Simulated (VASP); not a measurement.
Wanted: the native input for a VASP 6.6.1 run.

```yaml
Task: single point
Functional: LDA
Potentials_or_basis: VASP PAW LDA potentials, release 64 (Ti_sv, B)
Cutoff: 500 eV
k_mesh: 12 × 12 × 10
Occupations: gaussian, width 0.05 eV
Spin: no spin polarisation
Dipole_correction: no
Further_INCAR_settings: ALGO = Normal; EDIFF = 1e-06; NBANDS = 16
```

The structure of TiB2 lies in POSCAR:

```
TiB2
1.0
    3.0292000000      0.0000000000      0.0000000000
   -1.5146000000      2.6233641531      0.0000000000
    0.0000000000      0.0000000000      3.2284000000
Ti B
1 2
Direct
    0.0000000000      0.0000000000      0.0000000000
    0.6666666667      0.3333333333      0.5000000000
    0.3333333333      0.6666666667      0.5000000000
```

The input as run:

INCAR

```
PREC     = Accurate       # precision mode
ENCUT    = 500            # plane-wave cutoff, eV
EDIFF    = 1E-6           # SCF threshold, eV
ISMEAR   = 0              # smearing method
SIGMA    = 0.05           # smearing width, eV
LREAL    = False          # projectors in reciprocal space
LASPH    = True           # aspherical terms in the spheres
NELM     = 120            # most SCF steps
ALGO     = Normal         # electronic algorithm
ISIF     = 2              # what is computed and relaxed
LWAVE    = False          # write WAVECAR
LCHARG   = False          # write CHGCAR
GGA      = CA             # functional
NBANDS   = 16             # bands
GGA_COMPAT= False
```

KPOINTS

```
regular mesh
0
Gamma
  12 12 10
```

Potentials or basis: VASP PAW LDA potentials, release 64 (Ti_sv, B).

Run with:

```bash
$ cat potpaw_LDA.64/Ti_sv/POTCAR potpaw_LDA.64/B/POTCAR > POTCAR
$ mpirun -np 1 vasp_std > vasp.out
```

Results of the run:

```yaml
Pressure: -10.7 GPa
Band_gap_on_the_k_mesh: zero (bands 9 and 10 overlap by 0.56 eV)
```

Caveat: the cell stands under tension.

Wall time 29 s on 1 thread of Intel(R) Xeon(R) Processor (Emerald Rapids), on a shared host, peak memory 0.16 GiB.
